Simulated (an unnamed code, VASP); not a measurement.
One calculation of Ru, two programs

POSCAR

```
Ru
1.0
   -1.6145390000      1.6145390000      1.3319430000
    1.6145390000     -1.6145390000      1.3319430000
    1.6145390000      1.6145390000     -1.3319430000
Ru
1
Direct
    0.0000000000      0.0000000000      0.0000000000
```

INCAR.step1

```
PREC = Accurate
ENCUT = 520
ISMEAR = -1
SIGMA = 0.1
LREAL = False
LASPH = True
NELM = 80
NBANDS = 13
GGA = PE
ALGO = Normal
EDIFF = 1E-4
LWAVE = True
LCHARG = False
```

Contents of INCAR.step2:

```
PREC = Accurate
ENCUT = 520
EDIFF = 1E-7
ISMEAR = -1
SIGMA = 0.1
LREAL = False
LASPH = True
NELM = 80
ALGO = Normal
ISIF = 2
LWAVE = False
LCHARG = True
METAGGA = R2SCAN
LMIXTAU = True
LELF = True
LVHAR = True
NBANDS = 13
ISTART = 1
```

Contents of KPOINTS:

```
Automatic mesh
0
Gamma
  16 16 16
```

Input for the unnamed code:

```yaml
crystal:
  lattice:
    - [-1.614539, 1.614539, 1.331943]
    - [1.614539, -1.614539, 1.331943]
    - [1.614539, 1.614539, -1.331943]
  atoms:
    - { symbol: Ru, position: [0.0, 0.0, 0.0] }
  symmetry: { tolerance: 0.0003 }
kpoints:
  mp_grid: { grid: [16, 16, 16], shift: [0, 0, 0] }
  band_path:
    path:
      - [0.0, 0.0, 0.0]
      - [0.0, 0.0, 0.5]
      - [-0.5, 0.5, 0.5]
      - [0.0, 0.0, 0.0]
      - [0.42014305, 0.42014305, -0.42014305]
      - [-0.42014305, 0.57985695, 0.42014305]
      - [-0.5, 0.5, 0.5]
      - [0.0, 0.0, 0.5]
      - [0.25, 0.25, 0.25]
      - [0.0, 0.5, 0.0]
      - [0.0, 0.0, 0.0]
    npoints: 6
magnetization:
  spin_polarized: false
scf:
  occupations: { method: fermi_dirac }
  lower_state_search: "off"
  max_iter: 200
hamiltonian:
  pseudopotentials: { kind: paw }
  xc: r2scan
basis:
  ecutwfc: 500
  fft_grid_basis: typed
output:
  forces: true
  stress: true
  eigenvalues: true
  bader: true
  populations: true
  elf: true
  write_potential: true
  volumetric_format: npy
  dos:
    e_range: [-12, 8]
    de: 0.05
    projected: { site_lists: { Ru: [Ru] } }
  write_density: true
checkpoint:
  read: saved_state
```

Alike in both runs: task single point; functional r2SCAN; k mesh 16 × 16 × 16; no spin polarisation.

|  | VASP | unnamed code |
| --- | --- | --- |
| version | VASP 6.6.1 | unnamed code |
| potentials or method | VASP PAW PBE potentials, release 64 (Ru_pv) | PAW plane waves |
| plane-wave cutoff (eV) | 520 | 500 |
| occupations | fermi-dirac, width 0.1 eV | fermi-dirac |
| valence electrons in the cell | 14 | 16 |

The unnamed code gave:

- pressure (GPa): 2.7
- traceless stress, the component that is largest in VASP (GPa): 5.90

What did VASP give for the same quantities?

Pressure (GPa): 4.1; traceless stress, the component that is largest in VASP (GPa): 6.04.

VASP's potentials were made for PBE, not for r2SCAN. VASP's potentials hold 14 valence electrons a cell and the unnamed code's 16, so a difference there can come from the potentials and not from the codes.
